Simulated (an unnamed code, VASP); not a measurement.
**CdSe3S in VASP and in the unnamed code**

```
Cd Se S
1.0
     4.94818    0.00000    0.00000
     0.00000    4.94818    0.00000
     0.00000    0.00000    5.71624
Cd Se S
1 3 1
Direct
  0.00000 0.00000 0.56845
  0.00000 0.50000 0.31820
  0.00000 0.00000 0.01989
  0.50000 0.00000 0.31820
  0.50000 0.50000 0.21377
```

Change from the starting cell: species swapped into the RbSeBr3 type (P4mm, No. 99).

Alike in both runs: functional PBE; k mesh 4 × 4 × 4; occupations gaussian, width 0.1 eV; no spin polarisation.

The unnamed code relaxed the structure, and its values are those at the end. VASP's run is a single point on that final structure, the one shown.

|  | VASP | unnamed code |
| --- | --- | --- |
| version | VASP 6.6.1 | unnamed code |
| potentials or method | VASP PAW PBE potentials, release 64 (Cd, Se, S) | scalar-relativistic, plane waves, PAW |
| plane-wave cutoff (eV) | 520 | 420 |
| valence electrons in the cell | 36 | 74 |

|  | VASP | unnamed code | unnamed code less VASP |
| --- | --- | --- | --- |
| gap on the k mesh at the Fermi level (eV) | none | none | - |
| pressure (GPa) | 0.3 | 0.2 | -0.09 |
| rms of the force components (eV/Å) | 0.012 | 0.004 | -0.0073 |

A gap of «none» marks a metal or a gap that the smearing closes. The functional is the same, so the differences come from potentials, cutoffs and numerics. VASP's potentials hold 36 valence electrons a cell and the unnamed code's 74, so a difference there can come from the potentials and not from the codes.

Time and hardware:

|  | VASP | unnamed code |
| --- | --- | --- |
| wall time | not given | 124 s |
| run on | 1 core | 1 thread |
| processor | Intel Xeon 8259CL | Intel Xeon Platinum 8259CL (Skylake/Cascade Lake) |
| launch command | `mpirun -np 1 vasp_std > vasp.out` | `dft run input.yaml --threads 1 --pin off --max-ram 2560MiB --backend cpu --events-out ev --progress --plain --runs-dir out` |

Each run was timed once on a host shared with other jobs, which can slow it. The unnamed code's time covers its whole relaxation, of 13 steps. The unnamed code was a development build. These times show the scale of the cost.
